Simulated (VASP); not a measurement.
# Cu (P6_3/mmc) in VASP: a series of runs

Cu is run at these levels: PBEsol; tasks: single point, relaxation of cell and atoms.

All numbers are computed with VASP 6.6.1; they aren't measurements. Logs are shortened: lines on timing, memory, paths and dates and some standing lists are left out, and cuts for length are marked.

## (1) The cell of the first run

Symmetry: P6_3/mmc, No. 194, hexagonal system. Conventional cell: a = 2.520 Å, b = 2.520 Å, c = 8.237 Å, α = 90.00°, β = 90.00°, γ = 120.00°. Within 3.3 Å of Cu (site symmetry -3m) lie 12 Cu at 2.52 Å. Within 3.3 Å of Cu (site symmetry -6m2) lie 12 Cu at 2.52 Å.

## (2) Single point, PBEsol

INCAR

```
PREC = Accurate
ENCUT = 520
EDIFF = 1E-6
ISMEAR = 0
SIGMA = 0.1
LREAL = False
LASPH = True
NELM = 100
ALGO = Fast
ISIF = 2
LWAVE = False
LCHARG = False
GGA = PS
NBANDS = 30
```

KPOINTS

```
regular mesh
0
Gamma
  18 18 6
```

POSCAR

```
Cu
1.0
    2.5199138345      0.0000000000      0.0000000000
   -1.2599569173      2.1823093961      0.0000000000
    0.0000000000      0.0000000000      8.2370290230
Cu
4
Direct
    0.0000000000      0.0000000000      0.0000000000
    0.0000000000      0.0000000000      0.5000000000
    0.3333333333      0.6666666667      0.2500000000
    0.6666666667      0.3333333333      0.7500000000
```

Potentials or basis: VASP PAW PBE potentials, release 64 (Cu).

Run with:

```console
$ cat potpaw_PBE.64/Cu/POTCAR > POTCAR
$ mpirun -np 1 vasp_std > vasp.out
```

OUTCAR:

```text
PREC = Accurate
   ENCUT = 520
   EDIFF = 1E-6
   ISMEAR = 0
   LREAL = False
   LASPH = True
   NELM = 100
   ISIF = 2
   GGA = PS

 ion  position               nearest neighbor table
   1  0.000  0.000  0.000-   3 2.52   4 2.52   4 2.52   3 2.52   4 2.52   3 2.52
   2  0.000  0.000  0.500-   3 2.52   4 2.52   4 2.52   3 2.52   4 2.52   3 2.52
   3  0.333  0.667  0.250-   1 2.52   2 2.52   1 2.52   2 2.52   1 2.52   2 2.52
   4  0.667  0.333  0.750-   1 2.52   2 2.52   1 2.52   2 2.52   1 2.52   2 2.52

  LATTYP: Found a hexagonal cell.
 ALAT       =     2.5199138345
 C/A-ratio  =     3.2687740788

  Lattice vectors:

 A1 = (   2.5199138345,   0.0000000000,   0.0000000000)
 A2 = (  -1.2599569173,   2.1823093961,   0.0000000000)
 A3 = (   0.0000000000,   0.0000000000,   8.2370290230)

Analysis of symmetry for initial positions (statically):
=====================================================================
 Subroutine PRICEL returns:
 Original cell was already a primitive cell.

 Routine SETGRP: Setting up the symmetry group for a
 hexagonal supercell.

 Subroutine GETGRP returns: Found 24 space group operations
 (whereof 12 operations were pure point group operations)
 out of a pool of 24 trial point group operations.

The static configuration has the point symmetry D_3d.
 The point group associated with its full space group is D_6h.

Analysis of symmetry for dynamics (positions and initial velocities):
=====================================================================
 Subroutine PRICEL returns:
 Original cell was already a primitive cell.

 Routine SETGRP: Setting up the symmetry group for a
 hexagonal supercell.

 Subroutine GETGRP returns: Found 24 space group operations
 (whereof 12 operations were pure point group operations)
 out of a pool of 24 trial point group operations.

The dynamic configuration has the point symmetry D_3d.
 The point group associated with its full space group is D_6h.

 Subroutine INISYM returns: Found 24 space group operations
 (whereof 12 operations are pure point group operations),
 and found     1 'primitive' translations

----------------------------------------------------------------------------------------

                                     Primitive cell

[... 92 lines left out ...]
   ENCUT  =  520.0 eV  38.22 Ry    6.18 a.u.   4.69  4.69 15.32*2*pi/ulx,y,z
   NELM   =    100;   NELMIN=  2; NELMDL= -5     # of ELM steps
   EDIFF  = 0.1E-05   stopping-criterion for ELM
   LREAL  =      F    real-space projection
   EDIFFG = 0.1E-04   stopping-criterion for IOM
   NSW    =      0    number of steps for IOM
   IBRION =     -1    ionic relax: 0-MD 1-quasi-New 2-CG
   NFREE  =      0    steps in history (QN), initial steepest desc. (CG)
   ISIF   =      2    stress and relaxation
   ISYM   =      2    0-nonsym 1-usesym 2-fastsym
   POTIM  = 0.5000    time-step for ionic-motion
   TEBEG  =    0.0;   TEEND  =   0.0 temperature during run
   PSTRESS=    0.0 pullay stress
   NELECT =      44.0000    total number of electrons
   NUPDOWN=      -1.0000    fix difference up-down
   EMIN   =  10.00;   EMAX   =-10.00  energy-range for DOS
   EFERMI =   0.00;   METHOD = LEGACY
   ISMEAR =     0;   SIGMA  =   0.10  broadening in eV -4-tet -1-fermi 0-gaus
   EFERMI_NEDOS =   21; number of points for ismear=-14 and -15
   IALGO  =     68    algorithm
   IMIX   =      4    mixing-type and parameters
     AMIX     =   0.40;   BMIX     =  1.00
     AMIX_MAG =   1.60;   BMIX_MAG =  1.00
  volume/ion in A,a.u.               =      11.32        76.42
  Fermi-wavevector in a.u.,A,eV,Ry     =   1.621318  3.063847 35.765252  2.628672
  Thomas-Fermi vector in A             =   2.715113
   LORBIT       =      0    0 simple, 1 ext, 2 COOP (PROOUT), +10 PAW based schemes
   GGA     = PS    functional components
   LHFCALC =     F    Hartree Fock is set to
   AEXX    =    0.0000 exact exchange contribution
   IVDW    =     0    specifies the selected vdW correction
   LEPSILON=     F    determine dielectric tensor
   LRPA    =     F    only Hartree local field effects (RPA)
 non-spin polarized calculation
 RMM-DIIS sequential band-by-band and
 Gauss-broadening in eV      SIGMA  =   0.10
  energy-cutoff  :      520.00
  volume of cell :       45.30
 maximum number of plane-waves:      1242
 NGX is ok and might be reduce to    20
   NGX =  9   NGY =  9   NGZ = 31

 number of electron      43.9999982 magnetization

 Free energy of the ion-electron system (eV)
  ---------------------------------------------------
  ext. energy  EPLUGINS =         0.00000000
  ---------------------------------------------------
  free energy    TOTEN  =       -17.21674123 eV

  energy without entropy =      -17.20953851  energy(sigma->0) =      -17.21313987

 E-fermi :   7.8760     XC(G=0): -13.1547

 val. band max:        7.8588989106   @ k =   0.2222   0.1111   0.3333
 cond. band min:       7.8876934716   @ k =   0.2778   0.1667   0.0000
 fundamental gap:      0.0287945611
 Fermi energy:         7.8760401833

 k-point     1 :       0.0000    0.0000    0.0000
  band No.  band energies     occupation
      1      -1.7839      2.00000
      2       0.3913      2.00000
      3       0.3995      2.00000
      4       2.5926      2.00000
      5       4.4975      2.00000
      6       4.5014      2.00000
[... 781 lines left out ...]
     29      18.7534      0.00000
     30      19.5321      0.00000

 [... further k-points ...]

------------------------ aborting loop because EDIFF is reached ----------------------------------------

  FORCE on cell =-STRESS in cart. coord.  units (eV):
  Direction    XX          YY          ZZ          XY          YZ          ZX
  --------------------------------------------------------------------------------------
  -------------------------------------------------------------------------------------
  Total        0.2394680      0.2394680      0.2222487     -0.0000000     -0.0000000      0.0000000
  in kB        8.4700389      8.4700389      7.8609880     -0.0000000     -0.0000000      0.0000000
  external PRESSURE =       8.2670219 kB  Pullay stress =       0.0000000 kB

 VOLUME and BASIS-vectors are now :
 -----------------------------------------------------------------------------
  energy-cutoff  :      520.00
  volume of cell :       45.30
      direct lattice vectors                 reciprocal lattice vectors
     2.519913835  0.000000000  0.000000000     0.396838966  0.229115084  0.000000000
    -1.259956917  2.182309396  0.000000000     0.000000000  0.458230167  0.000000000
     0.000000000  0.000000000  8.237029023     0.000000000  0.000000000  0.121402996

 POSITION                                       TOTAL-FORCE (eV/Angst)
 -----------------------------------------------------------------------------------
      0.00000      0.00000      0.00000         0.000000      0.000000      0.000000
      0.00000      0.00000      4.11851         0.000000      0.000000      0.000000
     -0.00000      1.45487      2.05926         0.000000      0.000000      0.000000
      1.25996      0.72744      6.17777        -0.000000     -0.000000     -0.000000
 -----------------------------------------------------------------------------------
    total drift:                                0.000000     -0.000000      0.000000

  FREE ENERGIE OF THE ION-ELECTRON SYSTEM (eV)
  ---------------------------------------------------
  free  energy   TOTEN  =       -17.2167412277 eV

  energy  without entropy=      -17.2095385116  energy(sigma->0) =      -17.21313987
```

OSZICAR:

```text
N       E                     dE             d eps       ncg     rms          rms(c)
DAV:   1     0.333283097725E+03    0.33328E+03   -0.19863E+04  9480   0.267E+03
DAV:   2     0.934579922210E+01   -0.32394E+03   -0.31198E+03  8880   0.395E+02
DAV:   3    -0.208465431162E+02   -0.30192E+02   -0.28675E+02  9788   0.167E+02
DAV:   4    -0.216179288855E+02   -0.77139E+00   -0.76984E+00 10146   0.362E+01
DAV:   5    -0.216286155193E+02   -0.10687E-01   -0.10686E-01 11306   0.420E+00    0.169E+01
RMM:   6    -0.186851521146E+02    0.29435E+01   -0.34467E+01  9802   0.881E+01    0.896E+00
RMM:   7    -0.172443184349E+02    0.14408E+01   -0.66152E+00  9644   0.411E+01    0.183E+00
RMM:   8    -0.172166567143E+02    0.27662E-01   -0.28118E-01 10336   0.361E+00    0.361E-01
RMM:   9    -0.172171459407E+02   -0.48923E-03   -0.44727E-02 10462   0.284E+00    0.200E-01
RMM:  10    -0.172165166189E+02    0.62932E-03   -0.10588E-02 10497   0.134E+00    0.775E-02
RMM:  11    -0.172167603727E+02   -0.24375E-03   -0.31307E-03 11065   0.575E-01    0.907E-02
RMM:  12    -0.172167039921E+02    0.56381E-04   -0.83263E-04 10763   0.278E-01    0.607E-03
RMM:  13    -0.172167338479E+02   -0.29856E-04   -0.28960E-04 11067   0.146E-01    0.453E-03
RMM:  14    -0.172167395369E+02   -0.56890E-05   -0.53073E-05  9600   0.690E-02    0.962E-03
RMM:  15    -0.172167402373E+02   -0.70036E-06   -0.24955E-05  9843   0.615E-02    0.302E-03
RMM:  16    -0.172167411909E+02   -0.95360E-06   -0.11474E-05  8326   0.236E-02    0.222E-03
RMM:  17    -0.172167412277E+02   -0.36805E-07   -0.54662E-07  5379   0.747E-03
   1 F= -.17216741E+02 E0= -.17213140E+02  d E =-.720272E-02
```

Wall time 2.8 min (1 thread of Intel Xeon Platinum 8488C (Sapphire Rapids), shared host); peak memory 0.26 GiB.

What came out:

* Free energy: -17.2167 eV
* Pressure: 0.8 GPa
* Band gap on the k mesh: zero (band 22 reaches 11.35 eV, above the bottom of band 23 at 6.10 eV)

Caveat: the PAW data sets were made with another functional, which shifts forces and pressure a little.

## (3) Relaxation of cell and atoms, PBEsol

INCAR

```
SYSTEM = Cu
  ALGO = Fast
  EDIFF = 1E-6
  EDIFFG = -0.01
  ENCUT = 600
  GGA = PS
  IBRION = 2
  ISIF = 3
  ISMEAR = 0
  LASPH = .True.
  LCHARG = .False.
  LREAL = .False.
  LWAVE = .False.
  NELM = 60
  NSW = 80
  PREC = Accurate
  SIGMA = 0.1
```

KPOINTS

```
k-points
0
Gamma
  18 18 6
  0 0 0
```

POSCAR

```
Cu
1.0
    2.5259048548      0.0000000000      0.0000000000
   -1.2629524274      2.1874977718      0.0000000000
    0.0000000000      0.0000000000      8.2053751378
Cu
4
Direct
    0.0000000000      0.0000000000      0.0000000000
    0.0000000000      0.0000000000      0.5000000000
    0.3333333333      0.6666666667      0.2500000000
    0.6666666667      0.3333333333      0.7500000000
```

Potentials or basis: VASP PAW PBE potentials, release 64 (Cu).

Run with:

```console
$ cat potpaw_PBE.64/Cu/POTCAR > POTCAR
$ mpirun -np 1 vasp_std > vasp.out
```

Run time: 15 min. Hardware: 1 thread of Intel Xeon Platinum 8488C (Sapphire Rapids), shared host; peak memory 0.29 GiB.

It converged, with:

| Quantity | Value |
| --- | --- |
| Free energy | -17.2176 eV |
| Relaxed volume | 11.36 Å³/atom |
| Relaxed cell | a = 2.523 Å, b = 2.523 Å, c = 8.241 Å, α = 90.00°, β = 90.00°, γ = 120.00° |
| Space group after relaxing (to 0.05 Å) | P6_3/mmc (No. 194) |
| Energy gained by relaxing | 0.2 meV/atom |
| Ionic steps | 13 |
| Pressure after relaxing | 0.1 GPa |
| Band gap on the k mesh | zero (band 22 reaches 11.30 eV, above the bottom of band 23 at 6.06 eV) |

Stress tensor (GPa, compression positive):
```
0.02 0.00 0.00
0.00 0.02 0.00
0.00 0.00 0.13
```

The path:
```tsv
step	energy change (eV)	largest force (eV/Å)	pressure (GPa)	volume (Å³)
1	0.0000	0.0000	0.69	45.34
2	-0.0005	0.0000	-0.52	45.66
3	-0.0006	0.0000	-0.10	45.55
4	-0.0006	0.0000	-0.48	45.57
5	-0.0006	0.0000	-0.05	45.55
6	-0.0006	0.0000	-0.31	45.56
7	-0.0006	0.0000	-0.14	45.56
8	-0.0009	0.0000	1.43	45.52
9	-0.0008	0.0000	-0.09	45.53
10	-0.0008	0.0000	-0.14	45.52
11	-0.0008	0.0000	-0.09	45.52
12	-0.0008	0.0000	-0.18	45.52
13	-0.0008	0.0000	0.06	45.45
```

Final structure:
```yaml
crystal:
  lattice:
    - [2.52349, 0.00000, 0.00000]
    - [-1.26174, 2.18540, 0.00000]
    - [0.00000, 0.00000, 8.24092]
  atoms:
    - { symbol: Cu, position: [0.00000, 0.00000, 0.00000] }
    - { symbol: Cu, position: [0.00000, 0.00000, 0.50000] }
    - { symbol: Cu, position: [0.33333, 0.66667, 0.25000] }
    - { symbol: Cu, position: [0.66667, 0.33333, 0.75000] }
```

Levels at points of the mesh, in eV from the Fermi level:
| k point | band 19 | band 20 | band 21 | band 22 | band 23 | band 24 | band 25 | band 26 |
| --- | --- | --- | --- | --- | --- | --- | --- | --- |
| (0.00, 0.00, 0.00) | -2.12 | -1.95 | -1.95 | -1.65 | -1.65 | -1.10 | 3.99 | 12.80 |
| (0.50, 0.00, 0.00) | -1.51 | -1.49 | -0.66 | 0.38 | 1.03 | 1.61 | 4.81 | 4.83 |
| (0.00, 0.00, 0.50) | -2.25 | -2.25 | -1.77 | -1.77 | -1.77 | -1.77 | 7.15 | 7.15 |
| (0.50, 0.00, 0.50) | -1.51 | -1.51 | 0.06 | 0.06 | 1.40 | 1.40 | 5.31 | 5.31 |

Caveat: the PAW data sets were made with another functional, which shifts forces and pressure a little.
